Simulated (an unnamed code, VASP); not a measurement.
# Zr2Ge in VASP and in the unnamed code

File INCAR:

```
SYSTEM = Zr2Ge
ALGO = All
EDIFF = 1E-6
ENCUT = 620
GGA = PE
GGA_COMPAT = .FALSE.
ISEARCH = 1
ISIF = 2
ISMEAR = 0
KPAR = 4
LASPH = .TRUE.
LCHARG = .FALSE.
LREAL = .FALSE.
LWAVE = .FALSE.
NBANDS = 26
NELM = 300
PREC = Accurate
SIGMA = 0.1
```

File KPOINTS:

```
k-points
0
G
  4 4 4
  0 0 0
```

File POSCAR:

```
Zr2Ge
1.0
    2.5743196700     -4.1596085500      0.0000000000
    2.5743196700      4.1596085500      0.0000000000
    0.0000000000      0.0000000000      4.4889883100
Zr Ge
2 1
Direct
    0.6470025500      0.6470025500      0.0000000000
    0.3529974500      0.3529974500      0.0000000000
    0.0000000000      0.0000000000      0.5000000000
```

Input for the unnamed code:

```yaml
crystal:
  lattice:
    - [2.57431967, -4.15960855, 0.0]
    - [2.57431967, 4.15960855, 0.0]
    - [0.0, 0.0, 4.48898831]
  atoms:
    - { symbol: Zr, position: [0.64700255, 0.64700255, 0.0] }
    - { symbol: Zr, position: [0.35299745, 0.35299745, 0.0] }
    - { symbol: Ge, position: [0.0, 0.0, 0.5] }
basis:
  ecutwfc: 420
kpoints:
  mp_grid: { grid: [4, 4, 4] }
hamiltonian:
  xc: pbe
scf:
  occupations: { method: gaussian, width: 0.1 }
  lower_state_search: "off"
output:
  forces: true
  stress: true
  eigenvalues: true
```

Alike in both runs: task single point; functional PBE; k mesh 4 × 4 × 4; occupations gaussian, width 0.1 eV; no spin polarisation.

|  | VASP | unnamed code |
| --- | --- | --- |
| version | VASP 6.6.1 | unnamed code |
| potentials or method | VASP PAW PBE potentials, release 64 (Zr_sv, Ge_d) | scalar-relativistic, plane waves, PAW |
| plane-wave cutoff (eV) | 620 | 420 |
| valence electrons in the cell | 38 | 38 |

|  | VASP | unnamed code | unnamed code less VASP |
| --- | --- | --- | --- |
| gap on the k mesh at the Fermi level (eV) | none | none | - |
| rms of the force components (eV/Å) | 52.253 | 50.879 | -1.3743 |

Atom by atom the forces differ by 1.374 eV/Å (rms over components). A gap of «none» marks a metal or a gap that the smearing closes. The functional is the same, so the differences come from potentials, cutoffs and numerics.

Time and hardware:

- unnamed code: 8.2 s of wall time on 1 thread of an Intel Xeon Platinum 8488C (Sapphire Rapids), started by `dft run input.yaml --threads 1 --pin off --max-ram 2560MiB --backend cpu --events-out ev --progress --plain --runs-dir out`.

Each run was timed once on a shared host, so it is rough. A run may also have computed things that aren't shown. The unnamed code was a development build.
